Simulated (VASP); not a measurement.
# MoSeS in VASP: single point with LDA

Aim: the single point of MoSeS with LDA.

Everything below comes from runs of VASP 6.6.1. Logs are shortened: lines on timing, memory, paths and dates and some standing lists are left out, and cuts for length are marked.

### Step 1. The cell of the first run

The cell holds a slab with vacuum, 9 atoms: a = 5.510 Å, b = 5.510 Å, c = 24.125 Å, α = 90.00°, β = 90.00°, γ = 120.00°.

### Step 2. Single point, LDA

INCAR reads:

```
SYSTEM = MoSeS
  PREC = Accurate
  ENCUT = 400
  EDIFF = 1E-6
  ISMEAR = 0
  SIGMA = 0.04
  LREAL = .False.
  LASPH = .True.
  NELM = 120
  ALGO = Normal
  ISIF = 2
  LWAVE = .False.
  LCHARG = .False.
  LDIPOL = .True.
  IDIPOL = 3
  DIPOL = 0.5 0.5 0.611
  GGA = CA
  NBANDS = 49
  GGA_COMPAT = .False.
  NELMDL = -8
```

KPOINTS reads:

```
Automatic mesh
0
Gamma
  9 9 1
  0 0 0
```

POSCAR reads:

```
MoSeS
1.0
    0.0000000000      5.5102133026      0.0000000000
   -4.7719847003     -2.7551066513      0.0000000000
    0.0000000000      0.0000000000     24.1254729214
S Mo Se
3 3 3
Direct
    0.5000000000      0.0000000000      0.5424568282
    0.1666666667      0.3333333333      0.5401333478
    0.8333333333      0.6666666667      0.5486059420
    0.8325872950      0.3308591812      0.6090584132
    0.4982718862      0.6674127050      0.6090584132
    0.1691408188      0.0017281138      0.6090584132
    0.5000000000      0.0000000000      0.6794281671
    0.1666666667      0.3333333333      0.6791371330
    0.8333333333      0.6666666667      0.6788347050
```

Potentials or basis: VASP PAW LDA potentials, release 64 (S, Mo_sv, Se).

On the command line:

```bash
$ cat potpaw_LDA.64/S/POTCAR potpaw_LDA.64/Mo_sv/POTCAR potpaw_LDA.64/Se/POTCAR > POTCAR
$ mpirun -np 1 vasp_std > vasp.out
```

OUTCAR:

```text
SYSTEM = MoSeS
   PREC = Accurate
   ENCUT = 400
   EDIFF = 1E-6
   ISMEAR = 0
   LREAL = .False.
   LASPH = .True.
   NELM = 120
   ISIF = 2
   GGA = CA
   NELMDL = -8

 ion  position               nearest neighbor table
   1  0.500  0.000  0.542-   5 2.43   4 2.43   6 2.43
   2  0.167  0.333  0.540-   6 2.48   5 2.48   4 2.48
   3  0.833  0.667  0.549-   5 2.35   6 2.35   4 2.35
   4  0.833  0.331  0.609-   3 2.35   1 2.43   2 2.48   8 2.49   7 2.49   9 2.50   5 3.17   6 3.17
                             5 3.18   6 3.18   6 3.20   5 3.20
   5  0.498  0.667  0.609-   3 2.35   1 2.43   2 2.48   8 2.49   7 2.49   9 2.50   4 3.17   6 3.17
                             6 3.18   4 3.18   4 3.20   6 3.20
   6  0.169  0.002  0.609-   3 2.35   1 2.43   2 2.48   8 2.49   7 2.49   9 2.50   5 3.17   4 3.17
                             5 3.18   4 3.18   4 3.20   5 3.20
   7  0.500  0.000  0.679-   5 2.49   4 2.49   6 2.49
   8  0.167  0.333  0.679-   6 2.49   5 2.49   4 2.49
   9  0.833  0.667  0.679-   5 2.50   6 2.50   4 2.50

  LATTYP: Found a hexagonal cell.
 ALAT       =     5.5102133026
 C/A-ratio  =     4.3783192404

  Lattice vectors:

 A1 = (   0.0000000000,   5.5102133026,   0.0000000000)
 A2 = (  -4.7719847003,  -2.7551066513,   0.0000000000)
 A3 = (   0.0000000000,   0.0000000000,  24.1254729214)

Analysis of symmetry for initial positions (statically):
=====================================================================
 Subroutine PRICEL returns:
 Original cell was already a primitive cell.

 Routine SETGRP: Setting up the symmetry group for a
 hexagonal supercell.

 Subroutine GETGRP returns: Found  3 space group operations
 (whereof  1 operations were pure point group operations)
 out of a pool of 24 trial point group operations.

The static configuration has the point symmetry C_1 .
 The point group associated with its full space group is C_3 .

Analysis of symmetry for dynamics (positions and initial velocities):
=====================================================================
 Subroutine PRICEL returns:
 Original cell was already a primitive cell.

 Routine SETGRP: Setting up the symmetry group for a
 hexagonal supercell.

 Subroutine GETGRP returns: Found  3 space group operations
 (whereof  1 operations were pure point group operations)
 out of a pool of 24 trial point group operations.

The dynamic configuration has the point symmetry C_1 .
 The point group associated with its full space group is C_3 .

 Subroutine INISYM returns: Found  3 space group operations
 (whereof  1 operations are pure point group operations),
 and found     1 'primitive' translations

----------------------------------------------------------------------------------------

                                     Primitive cell

  volume of cell :     634.3710

  direct lattice vectors                    reciprocal lattice vectors
     0.000000000  5.510213303  0.000000000    -0.104778207  0.181481178  0.000000000
    -4.771984700 -2.755106651  0.000000000    -0.209556414  0.000000000  0.000000000
     0.000000000  0.000000000 24.125472921     0.000000000  0.000000000  0.041449965

  length of vectors
     5.510213303  5.510213303 24.125472921     0.209556414  0.209556414  0.041449965

  position of ions in fractional coordinates (direct lattice)
     0.500000000  0.000000000  0.542456828
     0.166666667  0.333333333  0.540133348
     0.833333333  0.666666667  0.548605942
     0.832587295  0.330859181  0.609058413
     0.498271886  0.667412705  0.609058413
     0.169140819  0.001728114  0.609058413
     0.500000000  0.000000000  0.679428167
     0.166666667  0.333333333  0.679137133
     0.833333333  0.666666667  0.678834705

  ion indices of the primitive-cell ions
   primitive index   ion index
                 1           1
                 2           2
                 3           3
                 4           4
                 5           5
                 6           6
                 7           7
                 8           8
                 9           9

----------------------------------------------------------------------------------------

 KPOINTS: Automatic mesh

Automatic generation of k-mesh.
 Grid dimensions read from file:
 generate k-points for:    9    9    1

 Generating k-lattice:

  Cartesian coordinates                     Fractional coordinates (reciprocal lattice)
    -0.011642023  0.020164575  0.000000000     0.111111111  0.000000000  0.000000000
    -0.023284046  0.000000000  0.000000000     0.000000000  0.111111111  0.000000000
     0.000000000  0.000000000  0.041449965     0.000000000  0.000000000  1.000000000

  Length of vectors
     0.023284046  0.023284046  0.041449965

  Shift w.r.t. Gamma in fractional coordinates (k-lattice)
     0.000000000  0.000000000  0.000000000

 Subroutine IBZKPT returns following result:
 ===========================================

 Found     15 irreducible k-points:

 Following reciprocal coordinates:
            Coordinates               Weight
  0.000000  0.000000  0.000000      1.000000
  0.111111 -0.000000  0.000000      6.000000
  0.222222  0.000000  0.000000      6.000000
  0.333333 -0.000000  0.000000      6.000000
  0.444444  0.000000  0.000000      6.000000
  0.111111  0.111111  0.000000      6.000000
  0.222222  0.111111  0.000000      6.000000
 -0.222222  0.333333  0.000000      6.000000
  0.333333  0.111111  0.000000      6.000000
 -0.333333  0.444444  0.000000      6.000000
  0.444444  0.111111  0.000000      6.000000
  0.222222  0.222222  0.000000      6.000000
  0.333333  0.222222  0.000000      6.000000
 -0.333333 -0.444444  0.000000      6.000000
  0.333333  0.333333  0.000000      2.000000
   k-points           NKPTS =     15   k-points in BZ     NKDIM =     15   number of bands    NBANDS=     49
   number of dos      NEDOS =    301   number of ions     NIONS =      9
   total plane-waves  NPLWV = 207360
   dimension x,y,z NGX =    36 NGY =   36 NGZ =  160
   dimension x,y,z NGXF=    72 NGYF=   72 NGZF=  320
   ions per type =               3   3   3
   NGX,Y,Z   is equivalent  to a cutoff of  10.86, 10.86, 11.03 a.u.
   NGXF,Y,Z  is equivalent  to a cutoff of  21.72, 21.72, 22.05 a.u.
 SYSTEM =  MoSeS
   PREC   = accura    normal or accurate (medium, high low for compatibility)
   ISTART =      0    job   : 0-new  1-cont  2-samecut
   ICHARG =      2    charge: 1-file 2-atom 10-const
   ISPIN  =      1    spin polarized calculation?
   LNONCOLLINEAR =      F non collinear calculations
   LSORBIT =      F    spin-orbit coupling
   LASPH  =      T    aspherical Exc in radial PAW
   ENCUT  =  400.0 eV  29.40 Ry    5.42 a.u.   8.99  8.99 39.34*2*pi/ulx,y,z
   NELM   =    120;   NELMIN=  2; NELMDL= -8     # of ELM steps
   EDIFF  = 0.1E-05   stopping-criterion for ELM
   LREAL  =      F    real-space projection
   EDIFFG = 0.1E-04   stopping-criterion for IOM
   NSW    =      0    number of steps for IOM
   IBRION =     -1    ionic relax: 0-MD 1-quasi-New 2-CG
   NFREE  =      0    steps in history (QN), initial steepest desc. (CG)
   ISIF   =      2    stress and relaxation
   ISYM   =      2    0-nonsym 1-usesym 2-fastsym
   POTIM  = 0.5000    time-step for ionic-motion
   TEBEG  =    0.0;   TEEND  =   0.0 temperature during run
   PSTRESS=    0.0 pullay stress
   NELECT =      78.0000    total number of electrons
   NUPDOWN=      -1.0000    fix difference up-down
   EMIN   =  10.00;   EMAX   =-10.00  energy-range for DOS
   EFERMI =   0.00;   METHOD = LEGACY
   ISMEAR =     0;   SIGMA  =   0.04  broadening in eV -4-tet -1-fermi 0-gaus
   EFERMI_NEDOS =   21; number of points for ismear=-14 and -15
   IALGO  =     38    algorithm
   IMIX   =      4    mixing-type and parameters
     AMIX     =   0.40;   BMIX     =  1.00
     AMIX_MAG =   1.60;   BMIX_MAG =  1.00
  volume/ion in A,a.u.               =      70.49       475.66
  Fermi-wavevector in a.u.,A,eV,Ry     =   0.814064  1.538358  9.016586  0.662700
  Thomas-Fermi vector in A             =   1.923903
   LORBIT       =      0    0 simple, 1 ext, 2 COOP (PROOUT), +10 PAW based schemes
   GGA     = CA    functional components
   LHFCALC =     F    Hartree Fock is set to
   AEXX    =    0.0000 exact exchange contribution
   IVDW    =     0    specifies the selected vdW correction
   LEPSILON=     F    determine dielectric tensor
   LRPA    =     F    only Hartree local field effects (RPA)
 non-spin polarized calculation
 Gauss-broadening in eV      SIGMA  =   0.04
  energy-cutoff  :      400.00
  volume of cell :      634.37
 maximum number of plane-waves:     11589
   NGX = 17   NGY = 17   NGZ = 79

 dipolmoment           0.000000      0.000000      0.000020 electrons x Angstroem

 number of electron      78.0000012 magnetization

 dipolmoment           0.000000      0.000000     -0.096992 electrons x Angstroem

 Free energy of the ion-electron system (eV)
  ---------------------------------------------------
  ext. energy  EPLUGINS =         0.00000000
  ---------------------------------------------------
  free energy    TOTEN  =       -70.03707417 eV

  energy without entropy =      -70.03707417  energy(sigma->0) =      -70.03707417

 E-fermi :  -2.3047     XC(G=0):  -3.3762

 val. band max:       -2.5586589553   @ k =   0.0000   0.0000   0.0000
 cond. band min:      -0.8779344059   @ k =   0.4444   0.0000   0.0000
 fundamental gap:      1.6807245494
 Fermi energy:        -2.3047362119

 k-point     1 :       0.0000    0.0000    0.0000
  band No.  band energies     occupation
      1     -62.9664      2.00000
      2     -62.9224      2.00000
      3     -62.9224      2.00000
      4     -37.3937      2.00000
      5     -37.3586      2.00000
      6     -37.3414      2.00000
[... 41 lines left out ...]
     48       0.8217      0.00000
     49       1.0547      0.00000
[... 726 lines left out ...]
     48       0.7881      0.00000
     49       1.5044      0.00000

------------------------ aborting loop because EDIFF is reached ----------------------------------------

 vacuum level on the upper side and lower side of the slab       (xc-potential included)        -0.338         0.313

  FORCE on cell =-STRESS in cart. coord.  units (eV):
  Direction    XX          YY          ZZ          XY          YZ          ZX
  --------------------------------------------------------------------------------------
  -------------------------------------------------------------------------------------
  Total       -1.3177185     -1.3177185     -4.5418544     -0.0000001     -0.0000000      0.0000000
  in kB       -3.3280506     -3.3280506    -11.4709794     -0.0000002     -0.0000000      0.0000000
  external PRESSURE =      -6.0423602 kB  Pullay stress =       0.0000000 kB

 VOLUME and BASIS-vectors are now :
 -----------------------------------------------------------------------------
  energy-cutoff  :      400.00
  volume of cell :      634.37
      direct lattice vectors                 reciprocal lattice vectors
     0.000000000  5.510213303  0.000000000    -0.104778207  0.181481178  0.000000000
    -4.771984700 -2.755106651  0.000000000    -0.209556414  0.000000000  0.000000000
     0.000000000  0.000000000 24.125472921     0.000000000  0.000000000  0.041449965

 POSITION                                       TOTAL-FORCE (eV/Angst)
 -----------------------------------------------------------------------------------
      0.00000      2.75511     13.08703         0.000000      0.000000      1.193573
     -1.59066      0.00000     13.03097         0.000000      0.000000      1.817613
     -3.18132      2.75511     13.23538         0.000000      0.000000     -0.497120
     -1.57885      3.67618     14.69382         0.237948      0.315770     -0.829359
     -3.18488      0.90679     14.69382         0.154491     -0.363954     -0.829359
     -0.00825      0.92724     14.69382        -0.392439      0.048184     -0.829359
      0.00000      2.75511     16.39153         0.000000      0.000000     -0.046539
     -1.59066      0.00000     16.38450         0.000000      0.000000     -0.071750
     -3.18132      2.75511     16.37721         0.000000      0.000000      0.092299
 -----------------------------------------------------------------------------------
    total drift:                                0.000002     -0.000003      0.001095

  FREE ENERGIE OF THE ION-ELECTRON SYSTEM (eV)
  ---------------------------------------------------
  free  energy   TOTEN  =       -70.0370741677 eV

  energy  without entropy=      -70.0370741677  energy(sigma->0) =      -70.03707417

 vacuum level on the upper side and lower side of the slab         2.890         3.557
```

Run time: 19 min. Hardware: 1 thread of AMD EPYC 7R13, shared host; peak memory 0.54 GiB.

What came out:

```yaml
Free_energy: -70.0371 eV
Largest_force: 1.818 eV/Å
Band_gap_on_the_k_mesh: 1.68 eV
```

Forces in eV/Å, atoms in the order of the input:
```
S    0.000  0.000  1.194
S    0.000  0.000  1.818
S    0.000  0.000 -0.497
Mo   0.238  0.316 -0.829
Mo   0.154 -0.364 -0.829
Mo  -0.392  0.048 -0.829
Se   0.000  0.000 -0.047
Se   0.000  0.000 -0.072
Se   0.000  0.000  0.092
```
